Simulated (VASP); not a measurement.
Set up this calculation in VASP 6.6.1, as the native input.

```
Task                   : single point
Functional             : PBE
Potentials or basis    : VASP PAW PBE potentials, release 64 (Ba_sv, Zr_sv, O)
Cutoff                 : 520 eV
k mesh                 : 6 × 6 × 6
Occupations            : gaussian, width 0.05 eV
Spin                   : non-collinear spin, zero start, spin-orbit coupling
Starting moments       : [[0.0, 0.0, 0.0], [0.0, 0.0, 0.0], [0.0, 0.0, 0.0], [0.0, 0.0, 0.0], [0.0, 0.0, 0.0]] μB
Dipole correction      : no
Further INCAR settings : ALGO = Normal; EDIFF = 1e-06; NBANDS = 55
```

The structure of BaZrO3 lies in POSCAR:

```
BaZrO3
1.0
    4.2271748875      0.0000000000      0.0000000000
    0.0000000000      4.2271748875      0.0000000000
    0.0000000000      0.0000000000      4.2271748875
Ba Zr O
1 1 3
Direct
    0.0000000000      0.0000000000      0.0000000000
    0.5000000000      0.5000000000      0.5000000000
    0.0000000000      0.5000000000      0.5000000000
    0.5000000000      0.5000000000      0.0000000000
    0.5000000000      0.0000000000      0.5047312923
```

This cell differs from its parent crystal: atom 5 (O) moved 0.02 Å along z.

The input as run:

INCAR

```
SYSTEM = BaZrO3
PREC = Accurate
ENCUT = 520
EDIFF = 1E-6
ISMEAR = 0
SIGMA = 0.05
LREAL = .False.
LASPH = .True.
NELM = 150
ALGO = Normal
ISIF = 2
LWAVE = .False.
LCHARG = .False.
MAGMOM = 0 0 0 0 0 0 0 0 0 0 0 0 0 0 0
LORBIT = 11
LSORBIT = .True.
GGA_COMPAT = .False.
LORBMOM = .True.
LMAXMIX = 4
GGA = PE
NBANDS = 55
```

KPOINTS

```
regular mesh
0
Gamma
  6 6 6
  0 0 0
```

Potentials or basis: VASP PAW PBE potentials, release 64 (Ba_sv, Zr_sv, O).

Launch:

```sh
$ cat potpaw_PBE.64/Ba_sv/POTCAR potpaw_PBE.64/Zr_sv/POTCAR potpaw_PBE.64/O/POTCAR > POTCAR
$ mpirun -np 1 vasp_ncl > vasp.out
```

It gave:

| Property | Result |
| --- | --- |
| Pressure | 0.9 GPa |
| Largest force | 0.067 eV/Å |
| Net moment | 0.00 μB per cell |
| Valence electrons inside the program's atomic spheres | Ba 7.89; Zr 9.67; O 5.03 |

Caveat: the cell differs from its parent crystal (atom 5 (O) moved 0.02 Å along z).

It took 5.1 min on 1 thread of Intel(R) Xeon(R) 6975P-C (Granite Rapids), with other jobs on the host, peak memory 0.69 GiB.
